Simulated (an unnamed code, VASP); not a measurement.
## One calculation of SiO2, two programs

INCAR

```
SYSTEM = SiO2
ALGO = Normal
EDIFF = 1E-6
ENCUT = 520
GGA = PE
ISIF = 2
ISMEAR = 0
LASPH = .True.
LCHARG = .False.
LREAL = .False.
LWAVE = .False.
NBANDS = 34
NELM = 100
PREC = Accurate
SIGMA = 0.02
```

The input KPOINTS:

```
k-points
0
Gamma
  2 2 2
  0 0 0
```

POSCAR

```
SiO2
1.0
    4.9414362900      0.0017556296      0.0217624014
   -2.4691977252      4.3969673079     -0.0430083332
    0.0238301798     -0.0406220501      5.6226545931
Si O
3 6
Direct
    0.0157190752      0.4910415530      0.3370872053
    0.5306081036      0.5017423402      0.6810252178
    0.5109991829     -0.0141368192     -0.0003955015
    0.6035022957      0.7895071525      0.8279628815
    0.8008572412      0.5668759062      0.5059419357
    0.7834335528      0.2076855126      0.1690302533
    0.3938299317      0.1880652067      0.8367418213
    0.2088984672      0.4324096912      0.4846871167
    0.2211813280      0.8080763914      0.1666308723
```

Input for the unnamed code:

```yaml
crystal:
  lattice:
    - [4.94143629, 0.0017556296, 0.0217624014]
    - [-2.4691977252, 4.3969673079, -0.0430083332]
    - [0.0238301798, -0.0406220501, 5.6226545931]
  atoms:
    - { symbol: Si, position: [0.0157190752, 0.491041553, 0.3370872053] }
    - { symbol: Si, position: [0.5306081036, 0.5017423402, 0.6810252178] }
    - { symbol: Si, position: [0.5109991829, -0.0141368192, -0.0003955015] }
    - { symbol: O, position: [0.6035022957, 0.7895071525, 0.8279628815] }
    - { symbol: O, position: [0.8008572412, 0.5668759062, 0.5059419357] }
    - { symbol: O, position: [0.7834335528, 0.2076855126, 0.1690302533] }
    - { symbol: O, position: [0.3938299317, 0.1880652067, 0.8367418213] }
    - { symbol: O, position: [0.2088984672, 0.4324096912, 0.4846871167] }
    - { symbol: O, position: [0.221181328, 0.8080763914, 0.1666308723] }
basis:
  ecutwfc: 420
kpoints:
  mp_grid: { grid: [2, 2, 2] }
hamiltonian:
  xc: pbe
scf:
  occupations: { method: gaussian, width: 0.02 }
output:
  forces: true
  stress: true
  eigenvalues: true
```

Change from the starting cell: kmesh displaced: [2, 2, 2] Gamma-centred.

Alike in both runs: task single point; functional PBE; k mesh 2 × 2 × 2; occupations gaussian, width 0.02 eV; no spin polarisation.

|  | VASP | unnamed code |
| --- | --- | --- |
| version | VASP 6.6.1 | unnamed code |
| potentials or method | VASP PAW PBE potentials, release 64 (Si, O), cutoff 520 eV | scalar-relativistic, plane waves, PAW |
| valence electrons in the cell | 48 | 48 |

|  | VASP | unnamed code | unnamed code less VASP |
| --- | --- | --- | --- |
| gap on the k mesh at the Fermi level (eV) | 5.33 | 5.33 | +0.001 |
| least direct gap on the mesh (eV) | 5.49 | 5.49 | -0.002 |
| pressure (GPa) | 11.1 | 11.2 | +0.04 |
| traceless stress, the component that is largest in VASP (GPa) | 7.63 | 7.75 | +0.119 |
| rms of the force components (eV/Å) | 3.743 | 3.767 | +0.0244 |

Atom by atom the forces differ by 0.044 eV/Å (rms over components). The functional is the same, so the differences come from potentials, cutoffs and numerics.

The k mesh is coarse, so the values compare programs but aren't converged.

How long it took:

|  | unnamed code | VASP |
| --- | --- | --- |
| wall time | 1.4 s | not given |
| run on | 2 threads | 1 core |
| processor | Intel Xeon Platinum 8259CL (Skylake/Cascade Lake) | Intel Xeon 6975P-C (Granite Rapids) |
| launch command | `dft run input.yaml --threads 2 --pin off --max-ram 5120MiB --backend cpu --events-out ev --progress --plain --runs-dir out` | `mpirun -np 1 vasp_std > vasp.out` |

Each run was timed once on a host shared with other jobs, which can slow it. A time includes anything else that the run computed. The unnamed code was a development build.
